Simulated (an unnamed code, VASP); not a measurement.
**Ga3Sn3Au10 in VASP and in the unnamed code**

```xyz
16
Lattice="6.7742 -0.3487 -0.0623 -0.3415 6.7229 0.8702 -0.0532 0.8510 6.8481" Properties=species:S:1:pos:R:3 pbc="T T T"
Ga    3.4310    3.7505    6.3249
Ga    0.8208    3.8074    4.8115
Ga    5.1711    5.1359    3.4921
Sn    6.6145    0.4732    6.5059
Sn    1.4481    2.0262    1.4774
Sn    4.6920    1.6573    2.0362
Au    3.5750    6.0922    1.4690
Au    5.9609    3.9941    6.8952
Au    0.1073    0.8150    3.6643
Au    2.1654    6.4438    3.7951
Au    0.5032    4.6665    2.3321
Au    2.4419    1.6837    5.1725
Au    3.0278    3.7197    3.1851
Au    5.1763    2.4811    4.6504
Au    1.6024    5.6810    6.5370
Au    4.2401    6.1748    5.7309
```

Alike in both runs: functional PBEsol; k mesh 3 × 3 × 3; occupations gaussian, width 0.1 eV; no spin polarisation.

The unnamed code relaxed the structure, and its values are those at the end. VASP's run is a single point on that final structure, the one shown.

|  | VASP | unnamed code |
| --- | --- | --- |
| version | VASP 6.6.1 | unnamed code |
| potentials or method | VASP PAW PBE potentials, release 64 (Ga_d, Sn_d, Au) | scalar-relativistic, plane waves, PAW |
| plane-wave cutoff (eV) | 520 | 420 |
| valence electrons in the cell | 191 | 271 |

|  | VASP | unnamed code | unnamed code less VASP |
| --- | --- | --- | --- |
| gap on the k mesh at the Fermi level (eV) | none | none | - |
| pressure (GPa) | -0.1 | 0.0 | +0.12 |
| rms of the force components (eV/Å) | 0.014 | 0.014 | 0.0000 |

VASP's potentials were made for PBE, not for PBEsol. A gap of «none» marks a metal or a gap that the smearing closes. VASP's potentials hold 191 valence electrons a cell and the unnamed code's 271, so a difference there can come from the potentials and not from the codes.

Neither program's run includes spin-orbit coupling.

Run times:

- unnamed code: 157 s of wall time on 4 threads of an Arm Neoverse V2, started by `dft run input.yaml --threads 4 --pin off --max-ram 9216MiB --backend cpu --events-out ev --progress --plain --runs-dir out`.

Each run was timed once on a host shared with other jobs, which can slow it. The unnamed code's time covers its whole relaxation, of 5 steps. The unnamed code was a development build. These times show the scale of the cost.
